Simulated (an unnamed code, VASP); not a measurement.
One calculation of ZrAl3B3N, two programs

File INCAR:

```
  ALGO = Normal
  EDIFF = 1E-7
  EDIFFG = -0.08
  ENCUT = 600
  GGA = PE
  IBRION = 2
  ISIF = 3
  ISMEAR = 0
  LASPH = T
  LCHARG = F
  LREAL = F
  LWAVE = F
  NELM = 80
  NSW = 36
  PREC = Accurate
  SIGMA = 0.15
```

KPOINTS

```
k-points
0
Gamma
  3 3 2
```

The input POSCAR:

```
ZrAl3B3N
1.0
    4.2709178000      0.0000000000      0.0000000000
   -2.1354589000      3.6987233100      0.0000000000
    0.0000000000      0.0000000000      6.8715553500
Zr Al B N
1 3 3 1
Direct
    0.0000000000      0.0000000000      0.0000000000
    0.5000000000      0.0000000000      0.5000000000
    0.0000000000      0.5000000000      0.5000000000
    0.5000000000      0.5000000000      0.5000000000
    0.5000000000      0.0000000000      0.0000000000
    0.0000000000      0.5000000000      0.0000000000
    0.5000000000      0.5000000000      0.0000000000
    0.0000000000      0.0000000000      0.5000000000
```

Input for the unnamed code:

```yaml
crystal:
  lattice:
    - [4.2709178, 0.0, 0.0]
    - [-2.1354589, 3.69872331, 0.0]
    - [0.0, 0.0, 6.87155535]
  atoms:
    - { symbol: Zr, position: [0.0, 0.0, 0.0] }
    - { symbol: Al, position: [0.5, 0.0, 0.5] }
    - { symbol: Al, position: [0.0, 0.5, 0.5] }
    - { symbol: Al, position: [0.5, 0.5, 0.5] }
    - { symbol: B, position: [0.5, 0.0, 0.0] }
    - { symbol: B, position: [0.0, 0.5, 0.0] }
    - { symbol: B, position: [0.5, 0.5, 0.0] }
    - { symbol: "N", position: [0.0, 0.0, 0.5] }
basis:
  ecutwfc: 420
kpoints:
  mp_grid: { grid: [3, 3, 2] }
hamiltonian:
  xc: pbe
scf:
  occupations: { method: gaussian, width: 0.15 }
  lower_state_search: "off"
output:
  forces: true
  stress: true
  eigenvalues: true
relax:
  adjacent_minimum: "off"
  f_tol: 0.08
  max_steps: 16
  cell: { stress_tol: 0.8 }
```

Alike in both runs: task relaxation of cell and atoms; functional PBE; k mesh 3 × 3 × 2; occupations gaussian, width 0.15 eV; no spin polarisation.

|  | VASP | unnamed code |
| --- | --- | --- |
| version | VASP 6.6.1 | unnamed code |
| potentials or method | VASP PAW PBE potentials, release 64 (Zr_sv, Al, B, N) | scalar-relativistic, plane waves, PAW |
| plane-wave cutoff (eV) | 600 | 420 |
| valence electrons in the cell | 35 | 35 |

```tsv
	VASP	unnamed code	unnamed code less VASP
gap on the k mesh at the Fermi level, each at its own relaxed structure (eV)	none	none	-
relaxed volume (Å³/atom)	12.25	12.27	+0.024
relaxed length of the cell vector where the two differ most in proportion (Å)	4.415	4.401	-0.0139
```

A gap of «none» marks a metal or a gap that the smearing closes.

The k mesh is coarse, so the values compare programs but aren't converged.

How long it took:

|  | unnamed code | VASP |
| --- | --- | --- |
| wall time | 56 s | not given |
| run on | 1 thread | 1 core |
| processor | Intel Xeon at 2.5 GHz (Skylake/Cascade Lake) | Intel Xeon 6975P-C (Granite Rapids) |
| launch command | `dft run input.yaml --threads 1 --pin off --max-ram 2560MiB --backend cpu --events-out ev --progress --plain --runs-dir out` | `mpirun -np 1 vasp_std > vasp.out` |

Each run was timed once on a host shared with other jobs, which can slow it. The unnamed code's time covers its whole relaxation, of 14 steps. The unnamed code was a development build.
